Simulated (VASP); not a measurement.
# Ag2O5 (cubic X2O5 type) (Pn-3m) in VASP: single point with PBE

Aim: the single point of Ag2O5 (cubic X2O5 type) with PBE.

All numbers are computed with VASP 6.6.1; they aren't measurements. Logs are shortened: lines on timing, memory, paths and dates and some standing lists are left out, and cuts for length are marked.

### Step 1. The cell of the first run

The structure is cubic, space group Pn-3m (No. 224). Conventional cell: a = 5.312 Å, b = 5.312 Å, c = 5.312 Å, α = 90.00°, β = 90.00°, γ = 90.00°. Within 3.0 Å of Ag (site symmetry -3m) lie 12 O at 2.30 to 2.66 Å. O (site symmetry -3m) has 6 O at 2.30 Å and 6 Ag at 2.66 Å within 3.0 Å. Within 3.0 Å of O (site symmetry -42m) lie 4 Ag at 2.30 Å and 8 O at 2.30 to 2.66 Å.

### Step 2. Single point, PBE

Input file INCAR:

```
  PREC = Accurate
  ENCUT = 520
  EDIFF = 1E-7
  ISMEAR = -1
  SIGMA = 0.06122561905347299
  LREAL = False
  LASPH = True
  NELM = 100
  ALGO = Normal
  ISIF = 2
  LWAVE = False
  LCHARG = False
  GGA = PE
  NBANDS = 65
```

Input file KPOINTS:

```
regular mesh
0
Gamma
  11 11 11
```

Input file POSCAR:

```
Ag2O5
1.0
    5.3121465587      0.0000000000      0.0000000000
    0.0000000000      5.3121465587      0.0000000000
    0.0000000000      0.0000000000      5.3121465587
Ag O
4 10
Direct
    0.0000000000      0.0000000000      0.0000000000
    0.5000000000      0.5000000000      0.0000000000
    0.5000000000      0.0000000000      0.5000000000
    0.0000000000      0.5000000000      0.5000000000
    0.5000000000      0.0000000000      0.0000000000
    0.0000000000      0.5000000000      0.0000000000
    0.0000000000      0.0000000000      0.5000000000
    0.5000000000      0.5000000000      0.5000000000
    0.7500000000      0.7500000000      0.2500000000
    0.7500000000      0.2500000000      0.7500000000
    0.2500000000      0.7500000000      0.7500000000
    0.7500000000      0.2500000000      0.2500000000
    0.2500000000      0.7500000000      0.2500000000
    0.2500000000      0.2500000000      0.7500000000
```

Potentials or basis: VASP PAW PBE potentials, release 64 (Ag, O).

Started as:

```sh
cat potpaw_PBE.64/Ag/POTCAR potpaw_PBE.64/O/POTCAR > POTCAR
mpirun -np 1 vasp_std > vasp.out
```

OUTCAR:

```text
PREC = Accurate
   ENCUT = 520
   EDIFF = 1E-7
   ISMEAR = -1
   LREAL = False
   LASPH = True
   NELM = 100
   ISIF = 2
   GGA = PE

 ion  position               nearest neighbor table
   1  0.000  0.000  0.000-   9 2.30  10 2.30  11 2.30  12 2.30  13 2.30  14 2.30   5 2.66   6 2.66
                             7 2.66   7 2.66   6 2.66   5 2.66
   2  0.500  0.500  0.000-   9 2.30  10 2.30  11 2.30  12 2.30  13 2.30  14 2.30   5 2.66   6 2.66
                             8 2.66   8 2.66   5 2.66   6 2.66
   3  0.500  0.000  0.500-   9 2.30  10 2.30  11 2.30  12 2.30  13 2.30  14 2.30   5 2.66   7 2.66
                             8 2.66   5 2.66   8 2.66   7 2.66
   4  0.000  0.500  0.500-   9 2.30  10 2.30  11 2.30  12 2.30  13 2.30  14 2.30   6 2.66   7 2.66
                             8 2.66   6 2.66   7 2.66   8 2.66
   5  0.500  0.000  0.000-   1 2.66   2 2.66   3 2.66   3 2.66   2 2.66   1 2.66
   6  0.000  0.500  0.000-   1 2.66   2 2.66   4 2.66   4 2.66   1 2.66   2 2.66
   7  0.000  0.000  0.500-   1 2.66   3 2.66   4 2.66   1 2.66   4 2.66   3 2.66
   8  0.500  0.500  0.500-   2 2.66   3 2.66   4 2.66   2 2.66   3 2.66   4 2.66
   9  0.750  0.750  0.250-   1 2.30   2 2.30   3 2.30   4 2.30
  10  0.750  0.250  0.750-   1 2.30   2 2.30   3 2.30   4 2.30
  11  0.250  0.750  0.750-   1 2.30   2 2.30   3 2.30   4 2.30
  12  0.750  0.250  0.250-   1 2.30   2 2.30   3 2.30   4 2.30
  13  0.250  0.750  0.250-   1 2.30   2 2.30   3 2.30   4 2.30
  14  0.250  0.250  0.750-   1 2.30   2 2.30   3 2.30   4 2.30

  LATTYP: Found a simple cubic cell.
 ALAT       =     5.3121465587

  Lattice vectors:

 A1 = (   5.3121465587,   0.0000000000,   0.0000000000)
 A2 = (   0.0000000000,   5.3121465587,   0.0000000000)
 A3 = (   0.0000000000,   0.0000000000,   5.3121465587)

Analysis of symmetry for initial positions (statically):
=====================================================================
 Subroutine PRICEL returns:
 Original cell was already a primitive cell.

 Routine SETGRP: Setting up the symmetry group for a
 simple cubic supercell.

 Subroutine GETGRP returns: Found 48 space group operations
 (whereof 12 operations were pure point group operations)
 out of a pool of 48 trial point group operations.

The static configuration has the point symmetry D_3d.
 The point group associated with its full space group is O_h .

Analysis of symmetry for dynamics (positions and initial velocities):
=====================================================================
 Subroutine PRICEL returns:
 Original cell was already a primitive cell.

 Routine SETGRP: Setting up the symmetry group for a
 simple cubic supercell.

 Subroutine GETGRP returns: Found 48 space group operations
 (whereof 12 operations were pure point group operations)
 out of a pool of 48 trial point group operations.

The dynamic configuration has the point symmetry D_3d.
 The point group associated with its full space group is O_h .

 Subroutine INISYM returns: Found 48 space group operations
 (whereof 12 operations are pure point group operations),
 and found     1 'primitive' translations

----------------------------------------------------------------------------------------

                                     Primitive cell

  volume of cell :     149.9029

  direct lattice vectors                    reciprocal lattice vectors
     5.312146559  0.000000000  0.000000000     0.188247818  0.000000000  0.000000000
     0.000000000  5.312146559  0.000000000     0.000000000  0.188247818  0.000000000
     0.000000000  0.000000000  5.312146559     0.000000000  0.000000000  0.188247818

  length of vectors
     5.312146559  5.312146559  5.312146559     0.188247818  0.188247818  0.188247818

  position of ions in fractional coordinates (direct lattice)
     0.000000000  0.000000000  0.000000000
     0.500000000  0.500000000  0.000000000
     0.500000000  0.000000000  0.500000000
     0.000000000  0.500000000  0.500000000
     0.500000000  0.000000000  0.000000000
     0.000000000  0.500000000  0.000000000
     0.000000000  0.000000000  0.500000000
     0.500000000  0.500000000  0.500000000
     0.750000000  0.750000000  0.250000000
     0.750000000  0.250000000  0.750000000
     0.250000000  0.750000000  0.750000000
     0.750000000  0.250000000  0.250000000
     0.250000000  0.750000000  0.250000000
     0.250000000  0.250000000  0.750000000

  ion indices of the primitive-cell ions
   primitive index   ion index
                 1           1
[... 30 lines left out ...]
     0.017113438  0.017113438  0.017113438

  Shift w.r.t. Gamma in fractional coordinates (k-lattice)
     0.000000000  0.000000000  0.000000000

 Subroutine IBZKPT returns following result:
 ===========================================

 Found     56 irreducible k-points:

 Following reciprocal coordinates:
            Coordinates               Weight
  0.000000  0.000000  0.000000      1.000000
  0.090909  0.000000  0.000000      6.000000
  0.181818  0.000000  0.000000      6.000000
  0.272727  0.000000  0.000000      6.000000
  0.363636  0.000000  0.000000      6.000000
  0.454545  0.000000  0.000000      6.000000
[... 16 lines left out ...]
  0.181818  0.090909  0.090909     24.000000
  0.272727  0.090909  0.090909     24.000000
 [... further k-points ...]
   k-points           NKPTS =     56   k-points in BZ     NKDIM =     56   number of bands    NBANDS=     65
   number of dos      NEDOS =    301   number of ions     NIONS =     14
   total plane-waves  NPLWV =  64000
   dimension x,y,z NGX =    40 NGY =   40 NGZ =   40
   dimension x,y,z NGXF=    80 NGYF=   80 NGZF=   80
   ions per type =               4  10
   NGX,Y,Z   is equivalent  to a cutoff of  12.52, 12.52, 12.52 a.u.
   NGXF,Y,Z  is equivalent  to a cutoff of  25.04, 25.04, 25.04 a.u.
 SYSTEM =  unknown system
   PREC   = accura    normal or accurate (medium, high low for compatibility)
   ISTART =      0    job   : 0-new  1-cont  2-samecut
   ICHARG =      2    charge: 1-file 2-atom 10-const
   ISPIN  =      1    spin polarized calculation?
   LNONCOLLINEAR =      F non collinear calculations
   LSORBIT =      F    spin-orbit coupling
   LASPH  =      T    aspherical Exc in radial PAW
   ENCUT  =  520.0 eV  38.22 Ry    6.18 a.u.   9.88  9.88  9.88*2*pi/ulx,y,z
   NELM   =    100;   NELMIN=  2; NELMDL= -5     # of ELM steps
   EDIFF  = 0.1E-06   stopping-criterion for ELM
   LREAL  =      F    real-space projection
   EDIFFG = 0.1E-05   stopping-criterion for IOM
   NSW    =      0    number of steps for IOM
   IBRION =     -1    ionic relax: 0-MD 1-quasi-New 2-CG
   NFREE  =      0    steps in history (QN), initial steepest desc. (CG)
   ISIF   =      2    stress and relaxation
   ISYM   =      2    0-nonsym 1-usesym 2-fastsym
   POTIM  = 0.5000    time-step for ionic-motion
   TEBEG  =    0.0;   TEEND  =   0.0 temperature during run
   PSTRESS=    0.0 pullay stress
   NELECT =     104.0000    total number of electrons
   NUPDOWN=      -1.0000    fix difference up-down
   EMIN   =  10.00;   EMAX   =-10.00  energy-range for DOS
   EFERMI =   0.00;   METHOD = LEGACY
   ISMEAR =    -1;   SIGMA  =   0.06  broadening in eV -4-tet -1-fermi 0-gaus
   EFERMI_NEDOS =   21; number of points for ismear=-14 and -15
   IALGO  =     38    algorithm
   IMIX   =      4    mixing-type and parameters
     AMIX     =   0.40;   BMIX     =  1.00
     AMIX_MAG =   1.60;   BMIX_MAG =  1.00
  volume/ion in A,a.u.               =      10.71        72.26
  Fermi-wavevector in a.u.,A,eV,Ry     =   1.449270  2.738723 28.577443  2.100383
  Thomas-Fermi vector in A             =   2.567016
   LORBIT       =      0    0 simple, 1 ext, 2 COOP (PROOUT), +10 PAW based schemes
   GGA     = PE    functional components
   LHFCALC =     F    Hartree Fock is set to
   AEXX    =    0.0000 exact exchange contribution
   IVDW    =     0    specifies the selected vdW correction
   LEPSILON=     F    determine dielectric tensor
   LRPA    =     F    only Hartree local field effects (RPA)
 non-spin polarized calculation
  energy-cutoff  :      520.00
  volume of cell :      149.90
 maximum number of plane-waves:      4053
 NGX is ok and might be reduce to    40

 number of electron     103.9999934 magnetization

 Free energy of the ion-electron system (eV)
  ---------------------------------------------------
  ext. energy  EPLUGINS =         0.00000000
  ---------------------------------------------------
  free energy    TOTEN  =       -45.70495101 eV

  energy without entropy =      -45.46435212  energy(sigma->0) =      -45.58465157

 E-fermi :   4.3950     XC(G=0): -11.8174

 val. band max:        4.3940717414   @ k =   0.4545   0.3636   0.0000
 cond. band min:       4.3991540983   @ k =   0.1818   0.1818   0.0909
 fundamental gap:      0.0050823569
 Fermi energy:         4.3949518431

 k-point     1 :       0.0000    0.0000    0.0000
  band No.  band energies     occupation
      1     -15.0131      2.00000
      2     -13.3862      2.00000
      3     -13.3862      2.00000
      4     -12.8244      2.00000
      5     -12.8244      2.00000
      6     -12.5777      2.00000
[... 1597 lines left out ...]
     63      11.9082      0.00000
     64      11.9359      0.00000

 [... further k-points ...]

 [bands above 64 left out]

------------------------ aborting loop because EDIFF is reached ----------------------------------------

  FORCE on cell =-STRESS in cart. coord.  units (eV):
  Direction    XX          YY          ZZ          XY          YZ          ZX
  --------------------------------------------------------------------------------------
  -------------------------------------------------------------------------------------
  Total       -0.1675196     -0.1675196     -0.1675196     -0.0000000     -0.0000000     -0.0000000
  in kB       -1.7904659     -1.7904659     -1.7904659     -0.0000000     -0.0000000     -0.0000000
  external PRESSURE =      -1.7904659 kB  Pullay stress =       0.0000000 kB

 VOLUME and BASIS-vectors are now :
 -----------------------------------------------------------------------------
  energy-cutoff  :      520.00
  volume of cell :      149.90
      direct lattice vectors                 reciprocal lattice vectors
     5.312146559  0.000000000  0.000000000     0.188247818  0.000000000  0.000000000
     0.000000000  5.312146559  0.000000000     0.000000000  0.188247818  0.000000000
     0.000000000  0.000000000  5.312146559     0.000000000  0.000000000  0.188247818

 POSITION                                       TOTAL-FORCE (eV/Angst)
 -----------------------------------------------------------------------------------
      0.00000      0.00000      0.00000        -0.000000     -0.000000     -0.000000
      2.65607      2.65607      0.00000        -0.000000     -0.000000     -0.000000
      2.65607      0.00000      2.65607        -0.000000     -0.000000     -0.000000
      0.00000      2.65607      2.65607        -0.000000     -0.000000     -0.000000
      2.65607      0.00000      0.00000        -0.000000     -0.000000     -0.000000
      0.00000      2.65607      0.00000        -0.000000     -0.000000     -0.000000
      0.00000      0.00000      2.65607        -0.000000     -0.000000     -0.000000
      2.65607      2.65607      2.65607        -0.000000     -0.000000     -0.000000
      3.98411      3.98411      1.32804        -0.000000      0.000000     -0.000000
      3.98411      1.32804      3.98411         0.000000     -0.000000      0.000000
      1.32804      3.98411      3.98411        -0.000000      0.000000     -0.000000
      3.98411      1.32804      1.32804         0.000000      0.000000      0.000000
      1.32804      3.98411      1.32804         0.000000     -0.000000     -0.000000
      1.32804      1.32804      3.98411         0.000000      0.000000      0.000000
 -----------------------------------------------------------------------------------
    total drift:                               -0.000000      0.000000     -0.000000

  FREE ENERGIE OF THE ION-ELECTRON SYSTEM (eV)
  ---------------------------------------------------
  free  energy   TOTEN  =       -45.7049510096 eV

  energy  without entropy=      -45.4643521209  energy(sigma->0) =      -45.58465157
```

Wall time 9 min (1 thread of Intel Xeon 8481C, shared host); peak memory 0.5 GiB.

Results:

```yaml
Free_energy: -45.7050 eV
Pressure: -0.2 GPa
Band_gap_on_the_k_mesh: zero (bands 52 and 53 overlap by 0.34 eV)
```
